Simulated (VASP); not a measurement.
# ZrB2 (P6/mmm) in VASP: notebook

The runs below take ZrB2 through single point, with LDA.

All numbers are computed with VASP 6.6.1; they aren't measurements. Logs are shortened: lines on timing, memory, paths and dates and some standing lists are left out, and cuts for length are marked.

## (1) The cell of the first run

Symmetry: P6/mmm, No. 191, hexagonal system. Conventional cell: a = 3.133 Å, b = 3.133 Å, c = 3.489 Å, α = 90.00°, β = 90.00°, γ = 120.00°. Zr (site symmetry 6/mmm) has 12 B at 2.51 Å and 6 Zr at 3.13 Å within 3.3 Å. B (site symmetry -6m2) has 3 B at 1.81 Å within 2.4 Å.

## (2) Single point, LDA

INCAR

```
SYSTEM = ZrB2
PREC = Accurate
ENCUT = 500
EDIFF = 1E-6
ISMEAR = -1
SIGMA = 0.1
LREAL = .FALSE.
LASPH = .TRUE.
NELM = 120
ALGO = Normal
ISIF = 2
LWAVE = .FALSE.
LCHARG = .FALSE.
NBANDS = 16
GGA_COMPAT = .FALSE.
```

KPOINTS

```
Automatic mesh
0
G
  15 15 12
  0 0 0
```

POSCAR

```
ZrB2
1.0
    3.1327851049      0.0000000000      0.0000000000
   -1.5663925524      2.7130714854      0.0000000000
    0.0000000000      0.0000000000      3.4886168819
Zr B
1 2
Direct
    0.0000000000      0.0000000000      0.0000000000
    0.3333333333      0.6666666667      0.5000000000
    0.6666666667      0.3333333333      0.5000000000
```

Potentials or basis: VASP PAW LDA potentials, release 64 (Zr_sv, B).

Command:

```bash
> cat potpaw_LDA.64/Zr_sv/POTCAR potpaw_LDA.64/B/POTCAR > POTCAR
> mpirun -np 1 vasp_std > vasp.out
```

OUTCAR:

```text
SYSTEM = ZrB2
   PREC = Accurate
   ENCUT = 500
   EDIFF = 1E-6
   ISMEAR = -1
   LREAL = .FALSE.
   LASPH = .TRUE.
   NELM = 120
   ISIF = 2

 ion  position               nearest neighbor table
   1  0.000  0.000  0.000-   2 2.51   3 2.51   2 2.51   3 2.51   2 2.51   2 2.51   3 2.51   3 2.51
                             3 2.51   3 2.51   2 2.51   2 2.51
   2  0.333  0.667  0.500-   3 1.81   3 1.81   3 1.81   1 2.51   1 2.51   1 2.51   1 2.51   1 2.51
                             1 2.51
   3  0.667  0.333  0.500-   2 1.81   2 1.81   2 1.81   1 2.51   1 2.51   1 2.51   1 2.51   1 2.51
                             1 2.51

  LATTYP: Found a hexagonal cell.
 ALAT       =     3.1327851049
 C/A-ratio  =     1.1135832063

  Lattice vectors:

 A1 = (   3.1327851049,   0.0000000000,   0.0000000000)
 A2 = (  -1.5663925524,   2.7130714854,   0.0000000000)
 A3 = (   0.0000000000,   0.0000000000,   3.4886168819)

Analysis of symmetry for initial positions (statically):
=====================================================================
 Subroutine PRICEL returns:
 Original cell was already a primitive cell.

 Routine SETGRP: Setting up the symmetry group for a
 hexagonal supercell.

 Subroutine GETGRP returns: Found 24 space group operations
 (whereof 24 operations were pure point group operations)
 out of a pool of 24 trial point group operations.

The static configuration has the point symmetry D_6h.

Analysis of symmetry for dynamics (positions and initial velocities):
=====================================================================
 Subroutine PRICEL returns:
 Original cell was already a primitive cell.

 Routine SETGRP: Setting up the symmetry group for a
 hexagonal supercell.

 Subroutine GETGRP returns: Found 24 space group operations
 (whereof 24 operations were pure point group operations)
 out of a pool of 24 trial point group operations.

The dynamic configuration has the point symmetry D_6h.

 Subroutine INISYM returns: Found 24 space group operations
 (whereof 24 operations are pure point group operations),
 and found     1 'primitive' translations

----------------------------------------------------------------------------------------

                                     Primitive cell

  volume of cell :      29.6514

  direct lattice vectors                    reciprocal lattice vectors
     3.132785105  0.000000000  0.000000000     0.319204786  0.184292969  0.000000000
    -1.566392552  2.713071485  0.000000000     0.000000000  0.368585939  0.000000000
     0.000000000  0.000000000  3.488616882     0.000000000  0.000000000  0.286646552

  length of vectors
     3.132785105  3.132785105  3.488616882     0.368585939  0.368585939  0.286646552

  position of ions in fractional coordinates (direct lattice)
     0.000000000  0.000000000  0.000000000
     0.333333333  0.666666667  0.500000000
     0.666666667  0.333333333  0.500000000

  ion indices of the primitive-cell ions
   primitive index   ion index
                 1           1
                 2           2
                 3           3

----------------------------------------------------------------------------------------

 KPOINTS: Automatic mesh

Automatic generation of k-mesh.
 Grid dimensions read from file:
 generate k-points for:   15   15   12

 Generating k-lattice:

  Cartesian coordinates                     Fractional coordinates (reciprocal lattice)
     0.021280319  0.012286198  0.000000000     0.066666667  0.000000000  0.000000000
     0.000000000  0.024572396  0.000000000     0.000000000  0.066666667  0.000000000
     0.000000000  0.000000000  0.023887213     0.000000000  0.000000000  0.083333333

  Length of vectors
     0.024572396  0.024572396  0.023887213

  Shift w.r.t. Gamma in fractional coordinates (k-lattice)
     0.000000000  0.000000000  0.000000000

 Subroutine IBZKPT returns following result:
 ===========================================

 Found    189 irreducible k-points:

 Following reciprocal coordinates:
            Coordinates               Weight
  0.000000  0.000000  0.000000      1.000000
  0.066667 -0.000000  0.000000      6.000000
  0.133333 -0.000000  0.000000      6.000000
  0.200000 -0.000000  0.000000      6.000000
  0.266667 -0.000000  0.000000      6.000000
  0.333333 -0.000000  0.000000      6.000000
[... 16 lines left out ...]
  0.333333  0.200000  0.000000     12.000000
  0.400000  0.200000  0.000000      6.000000
 [... further k-points ...]
   k-points           NKPTS =    189   k-points in BZ     NKDIM =    189   number of bands    NBANDS=     16
   number of dos      NEDOS =    301   number of ions     NIONS =      3
   total plane-waves  NPLWV =  16128
   dimension x,y,z NGX =    24 NGY =   24 NGZ =   28
   dimension x,y,z NGXF=    48 NGYF=   48 NGZF=   56
   ions per type =               1   2
   NGX,Y,Z   is equivalent  to a cutoff of  12.74, 12.74, 13.34 a.u.
   NGXF,Y,Z  is equivalent  to a cutoff of  25.47, 25.47, 26.69 a.u.
 SYSTEM =  ZrB2
   PREC   = accura    normal or accurate (medium, high low for compatibility)
   ISTART =      0    job   : 0-new  1-cont  2-samecut
   ICHARG =      2    charge: 1-file 2-atom 10-const
   ISPIN  =      1    spin polarized calculation?
   LNONCOLLINEAR =      F non collinear calculations
   LSORBIT =      F    spin-orbit coupling
   LASPH  =      T    aspherical Exc in radial PAW
   ENCUT  =  500.0 eV  36.75 Ry    6.06 a.u.   5.71  5.71  6.36*2*pi/ulx,y,z
   NELM   =    120;   NELMIN=  2; NELMDL= -5     # of ELM steps
   EDIFF  = 0.1E-05   stopping-criterion for ELM
   LREAL  =      F    real-space projection
   EDIFFG = 0.1E-04   stopping-criterion for IOM
   NSW    =      0    number of steps for IOM
   IBRION =     -1    ionic relax: 0-MD 1-quasi-New 2-CG
   NFREE  =      0    steps in history (QN), initial steepest desc. (CG)
   ISIF   =      2    stress and relaxation
   ISYM   =      2    0-nonsym 1-usesym 2-fastsym
   POTIM  = 0.5000    time-step for ionic-motion
   TEBEG  =    0.0;   TEEND  =   0.0 temperature during run
   PSTRESS=    0.0 pullay stress
   NELECT =      18.0000    total number of electrons
   NUPDOWN=      -1.0000    fix difference up-down
   EMIN   =  10.00;   EMAX   =-10.00  energy-range for DOS
   EFERMI =   0.00;   METHOD = LEGACY
   ISMEAR =    -1;   SIGMA  =   0.10  broadening in eV -4-tet -1-fermi 0-gaus
   EFERMI_NEDOS =   21; number of points for ismear=-14 and -15
   IALGO  =     38    algorithm
   IMIX   =      4    mixing-type and parameters
     AMIX     =   0.40;   BMIX     =  1.00
     AMIX_MAG =   1.60;   BMIX_MAG =  1.00
  volume/ion in A,a.u.               =       9.88        66.70
  Fermi-wavevector in a.u.,A,eV,Ry     =   1.386173  2.619486 26.143245  1.921474
  Thomas-Fermi vector in A             =   2.510513
   LORBIT       =      0    0 simple, 1 ext, 2 COOP (PROOUT), +10 PAW based schemes
   GGA     = CA    functional components
   LHFCALC =     F    Hartree Fock is set to
   AEXX    =    0.0000 exact exchange contribution
   IVDW    =     0    specifies the selected vdW correction
   LEPSILON=     F    determine dielectric tensor
   LRPA    =     F    only Hartree local field effects (RPA)
 non-spin polarized calculation
  energy-cutoff  :      500.00
  volume of cell :       29.65
 maximum number of plane-waves:       769
 NGX is ok and might be reduce to    24

 number of electron      18.0000000 magnetization

 Free energy of the ion-electron system (eV)
  ---------------------------------------------------
  ext. energy  EPLUGINS =         0.00000000
  ---------------------------------------------------
  free energy    TOTEN  =       -27.48566776 eV

  energy without entropy =      -27.47731411  energy(sigma->0) =      -27.48149093

 E-fermi :  10.8551     XC(G=0): -12.7558

 val. band max:       10.8323429687   @ k =   0.0667   0.0667   0.4167
 cond. band min:      10.8707740335   @ k =   0.4000   0.1333   0.0000
 fundamental gap:      0.0384310647
 Fermi energy:        10.8551145099

 k-point     1 :       0.0000    0.0000    0.0000
  band No.  band energies     occupation
      1     -37.3569      2.00000
      2     -15.7235      2.00000
      3     -15.0999      2.00000
      4     -15.0999      2.00000
      5      -1.8526      2.00000
      6       8.1693      2.00000
[... 8 lines left out ...]
     15      16.1659      0.00000
     16      16.1659      0.00000

 k-point     2 :       0.0667   -0.0000    0.0000
  band No.  band energies     occupation
      1     -37.3510      2.00000
      2     -15.7149      2.00000
      3     -15.1503      2.00000
      4     -15.1108      2.00000
      5      -1.7601      2.00000
      6       7.9113      2.00000
[... 8 lines left out ...]
     15      16.6450      0.00000
     16      16.8343      0.00000

 k-point     3 :       0.1333   -0.0000    0.0000
  band No.  band energies     occupation
      1     -37.3342      2.00000
      2     -15.6905      2.00000
      3     -15.2904      2.00000
      4     -15.1412      2.00000
      5      -1.4909      2.00000
      6       7.2534      2.00000
[... 8 lines left out ...]
     15      17.5050      0.00000
     16      17.9840      0.00000

 k-point     4 :       0.2000   -0.0000    0.0000
  band No.  band energies     occupation
      1     -37.3094      2.00000
      2     -15.6544      2.00000
      3     -15.4909      2.00000
      4     -15.1857      2.00000
      5      -1.0655      2.00000
      6       6.3943      2.00000
[... 8 lines left out ...]
     15      17.8443      0.00000
     16      18.8743      0.00000
[... 324 lines left out ...]
 k-point    22 :       0.2667    0.2000    0.0000
  band No.  band energies     occupation
      1     -37.2260      2.00000
      2     -15.9669      2.00000
      3     -15.5326      2.00000
      4     -15.4963      2.00000
      5       1.0187      2.00000
      6       4.2520      2.00000
[... 8 lines left out ...]
     15      19.0865      0.00000
     16      21.1375      0.00000

 k-point    23 :       0.3333    0.2000    0.0000
  band No.  band energies     occupation
      1     -37.2121      2.00000
      2     -16.0261      2.00000
      3     -15.5641      2.00000
      4     -15.5122      2.00000
      5       1.7942      2.00000
      6       3.4887      2.00000
[... 8 lines left out ...]
     15      20.1055      0.00000
     16      21.1474      0.00000

 k-point    24 :       0.4000    0.2000    0.0000
  band No.  band energies     occupation
      1     -37.2071      2.00000
      2     -16.0461      2.00000
      3     -15.5888      2.00000
      4     -15.5049      2.00000
      5       2.5033      2.00000
      6       2.7730      2.00000
[... 8 lines left out ...]
     15      20.6922      0.00000
     16      20.9174      0.00000

 [... further k-points ...]

------------------------ aborting loop because EDIFF is reached ----------------------------------------

  FORCE on cell =-STRESS in cart. coord.  units (eV):
  Direction    XX          YY          ZZ          XY          YZ          ZX
  --------------------------------------------------------------------------------------
  -------------------------------------------------------------------------------------
  Total        0.1012206      0.1012206      0.1117235      0.0000000     -0.0000000      0.0000000
  in kB        5.4693339      5.4693339      6.0368471      0.0000000     -0.0000000      0.0000000
  external PRESSURE =       5.6585049 kB  Pullay stress =       0.0000000 kB

 VOLUME and BASIS-vectors are now :
 -----------------------------------------------------------------------------
  energy-cutoff  :      500.00
  volume of cell :       29.65
      direct lattice vectors                 reciprocal lattice vectors
     3.132785105  0.000000000  0.000000000     0.319204786  0.184292969  0.000000000
    -1.566392552  2.713071485  0.000000000     0.000000000  0.368585939  0.000000000
     0.000000000  0.000000000  3.488616882     0.000000000  0.000000000  0.286646552

 POSITION                                       TOTAL-FORCE (eV/Angst)
 -----------------------------------------------------------------------------------
      0.00000      0.00000      0.00000        -0.000000      0.000000      0.000000
     -0.00000      1.80871      1.74431         0.000000     -0.000000      0.000000
      1.56639      0.90436      1.74431        -0.000000      0.000000      0.000000
 -----------------------------------------------------------------------------------
    total drift:                               -0.000000      0.000000     -0.000000

  FREE ENERGIE OF THE ION-ELECTRON SYSTEM (eV)
  ---------------------------------------------------
  free  energy   TOTEN  =       -27.4856677587 eV

  energy  without entropy=      -27.4773141082  energy(sigma->0) =      -27.48149093
```

Run time: 34 s. Hardware: 1 thread of Intel Xeon (Emerald Rapids), shared host; peak memory 0.2 GiB.

Results:

```
Free energy            : -27.4857 eV
Pressure               : 0.6 GPa
Band gap on the k mesh : zero (bands 9 and 10 overlap by 1.03 eV)
```

## (3) Single point, LDA

This run uses another cell than the first one, of 9.69 Å³/atom.

INCAR

```
PREC = Accurate
ENCUT = 500
EDIFF = 1E-6
ISMEAR = -1
SIGMA = 0.1
LREAL = F
LASPH = T
NELM = 120
ALGO = Normal
ISIF = 2
LWAVE = F
LCHARG = F
GGA = CA
NBANDS = 16
GGA_COMPAT = F
```

KPOINTS

```
regular mesh
0
Gamma
  15 15 12
```

POSCAR

```
ZrB2
1.0
    3.1117590680      0.0000000000      0.0000000000
   -1.5558795340      2.6948624033      0.0000000000
    0.0000000000      0.0000000000      3.4652026403
Zr B
1 2
Direct
    0.0000000000      0.0000000000      0.0000000000
    0.3333333333      0.6666666667      0.5000000000
    0.6666666667      0.3333333333      0.5000000000
```

Potentials or basis: VASP PAW LDA potentials, release 64 (Zr_sv, B).

Command:

```bash
> cat potpaw_LDA.64/Zr_sv/POTCAR potpaw_LDA.64/B/POTCAR > POTCAR
> mpirun -np 1 vasp_std > vasp.out
```

It took 43 s on 1 thread of Intel Xeon (Emerald Rapids), shared host; peak memory 0.19 GiB.

The run converged. Its results:

```
Free energy            : -27.4731 eV
Pressure               : 6.1 GPa
Band gap on the k mesh : zero (bands 9 and 10 overlap by 1.06 eV)
```

Stress tensor (GPa, compression positive):
```
6.20 0.00 0.00
0.00 6.20 0.00
0.00 0.00 5.89
```

Levels at points of the mesh, in eV from the Fermi level:
```tsv
k point	band 5	band 6	band 7	band 8	band 9	band 10	band 11	band 12	band 13	band 14
(0.00, 0.00, 0.00)	-12.79	-2.73	-2.73	-2.70	-2.23	3.65	3.65	4.46	4.46	5.39
(0.00, 0.00, 0.50)	-10.50	-7.04	-0.96	-0.96	0.35	0.35	0.83	0.83	1.96	5.20
```

Caveat: the cell stands under pressure.

## (4) Single point, LDA

INCAR

```
PREC     = Accurate       # precision mode
ENCUT    = 500            # plane-wave cutoff, eV
EDIFF    = 1E-6           # SCF threshold, eV
ISMEAR   = -1             # smearing method
SIGMA    = 0.1            # smearing width, eV
LREAL    = False          # projectors in reciprocal space
LASPH    = True           # aspherical terms in the spheres
NELM     = 120            # most SCF steps
ALGO     = Normal         # electronic algorithm
ISIF     = 2              # what is computed and relaxed
LWAVE    = False          # write WAVECAR
LCHARG   = True           # write CHGCAR
GGA      = CA             # functional
LELF     = True           # ELF
LVHAR    = True         
NBANDS   = 16             # bands
GGA_COMPAT= False
```

KPOINTS

```
Automatic mesh
0
Gamma
  15 15 12
```

POSCAR

```
ZrB2
1.0
    3.1327851049      0.0000000000      0.0000000000
   -1.5663925524      2.7130714854      0.0000000000
    0.0000000000      0.0000000000      3.4886168819
Zr B
1 2
Direct
    0.0000000000      0.0000000000      0.0000000000
    0.3333333333      0.6666666667      0.5000000000
    0.6666666667      0.3333333333      0.5000000000
```

Command:

```bash
> cat potpaw_LDA.64/Zr_sv/POTCAR potpaw_LDA.64/B/POTCAR > POTCAR
> mpirun -np 1 vasp_std > vasp.out
```

It took 71 s on 1 thread of Intel Xeon 8481C, shared host; peak memory 0.2 GiB.

It converged, with:

* Free energy: -27.4857 eV
* Pressure: 0.6 GPa
* Band gap on the k mesh: zero (bands 9 and 10 overlap by 1.03 eV)

Levels at points of the mesh, in eV from the Fermi level:
```tsv
k point	band 5	band 6	band 7	band 8	band 9	band 10	band 11	band 12	band 13	band 14
(0.00, 0.00, 0.00)	-12.71	-2.69	-2.69	-2.65	-2.25	3.56	3.56	4.35	4.35	5.25
(0.00, 0.00, 0.50)	-10.49	-6.99	-0.96	-0.96	0.34	0.34	0.81	0.81	1.91	5.14
```

The gap in the log of VASP goes by the Fermi energy; the results here count the filled bands.